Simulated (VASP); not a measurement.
**MgO: single point with PBEsol**

MgO:

```
Mg O
1.0
     2.13515   -2.13515    0.00000
     2.13515    0.00000   -2.13515
    11.38747    7.11717    7.11717
Mg O
6 6
Direct
  0.63889 0.63889 0.04167
  0.41667 0.41667 0.87500
  0.19444 0.19444 0.20833
  0.30556 0.30556 0.54167
  0.75000 0.75000 0.37500
  0.86111 0.86111 0.70833
  0.47222 0.47222 0.29167
  0.91667 0.91667 0.12500
  0.02778 0.02778 0.45833
  0.13889 0.13889 0.79167
  0.58333 0.58333 0.62500
  0.69444 0.69444 0.95833
```

This cell differs from its parent crystal: the part above a cut slid along it.

- Program: VASP 6.6.1
- Task: single point
- Functional: PBEsol
- Potentials or basis: VASP PAW PBE potentials, release 64 (Mg, O)
- Cutoff: 520 eV
- k mesh: 9 × 9 × 2
- Occupations: gaussian, width 0.05 eV
- Spin: no spin polarisation
- Dipole correction: no
- Further INCAR settings: ALGO = Normal; EDIFF = 1e-06; NBANDS = 36; ISYM = 0

* Pressure: 25.7 GPa
* Largest force: 54.731 eV/Å
* Band gap on the k mesh: 3.23 eV (least direct gap 3.26 eV)

Forces on the atoms (eV/Å):
```
Mg   31.599  31.599  31.599
Mg    0.006   0.006   0.006
Mg    0.148   0.148   0.148
Mg    0.154   0.154   0.154
Mg    0.154   0.154   0.154
Mg    0.160   0.160   0.160
O    -0.152  -0.153  -0.153
O    -0.204  -0.204  -0.204
O    -0.154  -0.154  -0.154
O    -0.143  -0.143  -0.143
O    -0.154  -0.154  -0.154
O   -31.414 -31.413 -31.413
```

Stress tensor (GPa, compression positive):
```
25.66 30.04 30.04
30.04 25.66 30.04
30.04 30.04 25.66
```

Levels at points of the mesh, in eV from the valence-band top:
| k point | band 21 | band 22 | band 23 | band 24 | band 25 | band 26 | band 27 | band 28 |
| --- | --- | --- | --- | --- | --- | --- | --- | --- |
| (0.00, 0.00, 0.00) | -0.45 | -0.04 | -0.04 | -0.03 | 3.23 | 4.74 | 5.43 | 6.63 |
| (0.00, 0.00, 0.50) | -0.45 | -0.20 | -0.04 | -0.04 | 3.36 | 4.43 | 5.81 | 6.34 |

Wall time 7.3 min on 1 thread of AMD EPYC 7R13 Processor (Zen 3), with other jobs on the host, peak memory 0.38 GiB.

Caveat: the cell differs from its parent crystal (the part above a cut slid along it); atoms lie so close that the PAW spheres overlap strongly, which falsifies energies and pressures; the cell stands under pressure; the PAW data sets were made with another functional, which shifts forces and pressure a little. A k mesh can miss the band edges.
